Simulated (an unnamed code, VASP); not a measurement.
# LiBiSe2: VASP beside the unnamed code

File INCAR:

```
  ALGO = Normal
  EDIFF = 1E-7
  ENCUT = 520
  GGA = CA
  ISIF = 2
  ISMEAR = 0
  LASPH = True
  LCHARG = True
  LELF = True
  LREAL = False
  LVHAR = True
  LWAVE = False
  NBANDS = 23
  NELM = 80
  PREC = Accurate
  SIGMA = 0.01
```

File KPOINTS:

```
k-points
0
Gamma
  8 8 8
```

File POSCAR:

```
LiBiSe2
1.0
    2.0599089268      1.1892889734      6.6134011414
   -2.0599089268      1.1892889734      6.6134011414
    0.0000000000     -2.3785779468      6.6134011414
Li Bi Se
1 1 2
Direct
    1.0000000000      0.0000000000      0.0000000000
    0.5000000000      0.5000000000      0.5000000000
    0.2543314314      0.2543314314      0.2543314314
    0.7456685686      0.7456685686      0.7456685686
```

Input for the unnamed code:

```yaml
crystal:
  lattice:
    - [2.0599089268, 1.1892889734, 6.6134011414]
    - [-2.0599089268, 1.1892889734, 6.6134011414]
    - [0.0, -2.3785779468, 6.6134011414]
  atoms:
    - { symbol: Li, position: [1.0, 0.0, 0.0] }
    - { symbol: Bi, position: [0.5, 0.5, 0.5] }
    - { symbol: Se, position: [0.2543314314, 0.2543314314, 0.2543314314] }
    - { symbol: Se, position: [0.7456685686, 0.7456685686, 0.7456685686] }
kpoints:
  mp_grid: { grid: [8, 8, 8] }
  band_path:
    path:
      - [0.0, 0.0, 0.0]
      - [0.5, 0.5, 0.5]
      - [0.8117740761, 0.1882259239, 0.5]
      - [0.5, -0.1882259239, 0.1882259239]
      - [0.5, 0.0, 0.0]
      - [0.3441129619, -0.3441129619, 0.0]
      - [0.6558870381, 0.0, 0.3441129619]
      - [0.5, 0.0, 0.5]
      - [0.473958, -0.489583, -0.473958]
    npoints: 1
hamiltonian:
  xc: lda
scf:
  occupations: { method: fixed }
  n_extra_bands: 5
output:
  forces: true
  stress: true
  eigenvalues: true
  write_density: true
  write_potential: true
  elf: true
  volumetric_format: npy
```

Alike in both runs: task single point; functional LDA; k mesh 8 × 8 × 8; no spin polarisation.

|  | VASP | unnamed code |
| --- | --- | --- |
| version | VASP 6.6.1 | unnamed code |
| potentials or method | VASP PAW LDA potentials, release 64 (Li_sv, Bi_d, Se) | plane waves, PAW |
| plane-wave cutoff (eV) | 520 | 420 |
| occupations | gaussian, width 0.01 eV | fixed |
| valence electrons in the cell | 30 | 50 |

```tsv
	VASP	unnamed code	unnamed code less VASP
gap on the k mesh at the Fermi level (eV)	0.92	0.92	-0.001
rms of the force components (eV/Å)	0.024	0.032	+0.0082
```

LDA's correlation is that of Perdew and Zunger in VASP and of Perdew and Wang (1992) in the unnamed code. Atom by atom the forces differ by 0.008 eV/Å (rms over components). VASP's potentials hold 30 valence electrons a cell and the unnamed code's 50, so a difference there can come from the potentials and not from the codes.

Neither program's run includes spin-orbit coupling. Noted on VASP's run: the cutoff is under 1.25 times that of the potentials, so the pressure is a little rough.

Time and hardware:

- unnamed code: 9.1 s of wall time on 2 threads of an Arm Neoverse V1, started by `dft run input.yaml --threads 2 --pin off --max-ram 2211MiB --backend cpu --events-out ev --progress --plain --runs-dir out`.

Each run was timed once on a host shared with other jobs, which can slow it. A time includes anything else that the run computed. The unnamed code was a development build.
